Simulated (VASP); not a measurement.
A run of VASP 6.6.1:

INCAR

```
PREC = Accurate
ENCUT = 500
EDIFF = 1E-6
ISMEAR = 0
SIGMA = 0.1
LREAL = False
LASPH = True
NELM = 200
ALGO = Normal
ISIF = 2
LWAVE = False
LCHARG = True
ISPIN = 2
MAGMOM = 1 1 1 1 0
LORBIT = 11
LMAXMIX = 4
GGA = PE
LELF = True
LVHAR = True
NBANDS = 47
GGA_COMPAT = False
```

File KPOINTS:

```
regular mesh
0
Gamma
  4 4 4
```

Contents of POSCAR:

```
Mo4W
1.0
    4.6625273880      0.0000000000      0.0000000000
    0.0000000000      4.6625273880      0.0000000000
    0.0000000000      0.0000000000      4.6625273880
Mo W
4 1
Direct
    0.0000000000      0.0000000000      0.0000000000
    0.5000000000      0.5000000000      0.0000000000
    0.5000000000      0.0000000000      0.5000000000
    0.0000000000      0.5000000000      0.5000000000
    0.5000000000      0.5000000000      0.5000000000
```

Potentials or basis: VASP PAW PBE potentials, release 64 (Mo_sv, W_sv).

Command:

```console
$ cat potpaw_PBE.64/Mo_sv/POTCAR potpaw_PBE.64/W_sv/POTCAR > POTCAR
$ mpirun -np 1 vasp_std > vasp.out
```

Hardware: 1 thread of Intel(R) Xeon(R) Processor (Emerald Rapids), on a shared host.

Problem. Estimate the wall time of this run.

Solution. Wall time 120 s on 1 thread of Intel(R) Xeon(R) Processor (Emerald Rapids) (shared host), peak memory 0.27 GiB. Counts: scf iterations 24, k points 10.
